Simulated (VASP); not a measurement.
The system is Ni.

```
Ni
1.0
     2.49176    0.00000    0.00000
    -1.24588    2.15792    0.00000
     0.00000    0.00000    8.13807
Ni
4
Direct
  0.00000 0.00000 0.00000
  0.00000 0.00000 0.50000
  0.33333 0.66667 0.25000
  0.66667 0.33333 0.75000
```

This isn't the form of Ni at room conditions, which is fcc.

- Program: VASP 6.6.1
- Task: relaxation of cell and atoms
- Functional: PBEsol
- Potentials or basis: VASP PAW PBE potentials, release 64 (Ni)
- Cutoff: 600 eV
- k mesh: 14 × 14 × 4
- Occupations: fermi-dirac, width 0.1 eV
- Spin: no spin polarisation

At the start: pressure -10.8 GPa; volume 10.94 Å³/atom.

**Question.** How do energy, volume and symmetry change on relaxing?

**Answer.** Over 10 steps the energy falls by 20.6 meV/atom and the volume is 10.36 Å³/atom (-5.3 %); space group P6_3/mmc (No. 194, to 0.1 Å) before and after.

Step by step:
| step | energy change (eV) | largest force (eV/Å) | pressure (GPa) | volume (Å³) |
| --- | --- | --- | --- | --- |
| 1 | 0.0000 | 0.0000 | -10.79 | 43.76 |
| 2 | 0.0094 | 0.0000 | 14.08 | 39.26 |
| 3 | -0.0824 | 0.0000 | -0.23 | 41.47 |
| 4 | -0.0824 | 0.0000 | -0.05 | 41.43 |
| 5 | -0.0823 | 0.0000 | 0.43 | 41.38 |
| 6 | -0.0823 | 0.0000 | -0.43 | 41.53 |
| 7 | -0.0824 | 0.0000 | -0.10 | 41.46 |
| 8 | -0.0824 | 0.0000 | 0.01 | 41.46 |
| 9 | -0.0824 | 0.0000 | 0.06 | 41.45 |
| 10 | -0.0825 | 0.0000 | 0.09 | 41.44 |

Final structure:
```xyz
4
Lattice="2.4445 0.0000 0.0000 -1.2222 2.1170 0.0000 0.0000 0.0000 8.0084" Properties=species:S:1:pos:R:3 pbc="T T T"
Ni    0.0000    0.0000    0.0000
Ni    0.0000    0.0000    4.0042
Ni    0.0000    1.4113    2.0021
Ni    1.2222    0.7057    6.0063
```

Caveat: the highest band is partly filled, so the run has too few bands; the PAW data sets were made with another functional, which shifts forces and pressure a little; the run has no spin polarisation.

The PBEsol cell relaxation behind this (4 atoms in its input) took 13 min (wall time) on one MPI rank of Intel Xeon 8259CL. Command: `mpirun -np 1 vasp_std > vasp.out`. The host was shared with other jobs.
